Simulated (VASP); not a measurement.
Crystal: Sb.

```
CELL_PARAMETERS angstrom
2.15420 1.24373 3.75800
-2.15420 1.24373 3.75800
0.00000 -2.48746 3.75800
ATOMIC_POSITIONS crystal
Sb 0.23349 0.23349 0.23349
Sb 0.76651 0.76651 0.76651
```

Base run:

| Item | Value |
| --- | --- |
| Program | VASP 6.6.1 |
| Functional | PBEsol |
| Potentials or basis | VASP PAW PBE potentials, release 64 (Sb) |
| Cutoff | 400 eV |
| k mesh | 9 × 9 × 9 |
| Occupations | fermi-dirac, width 0.05 eV |
| Spin | no spin polarisation |

Its results: pressure 0.2 GPa; largest force 0.177 eV/Å.

The run is repeated on the same cell with these changes: functional from PBEsol to LDA; potentials or basis from VASP PAW PBE potentials, release 64 (Sb) to VASP PAW LDA potentials, release 64 (Sb). What comes out?

Pressure -0.9 GPa; largest force 0.098 eV/Å.

Caveats: the PAW data sets were made with another functional, which shifts forces and pressure a little (at least some runs).

Time and hardware: of two timed runs behind this (inputs of 2 atoms), the shorter needed 56 s of wall time and the longer 81 s, on one MPI rank of Intel Xeon (Emerald Rapids) or Intel Xeon 8481C. Launch command: `mpirun -np 1 vasp_std > vasp.out`. The hosts were shared with other jobs, which can slow a run.
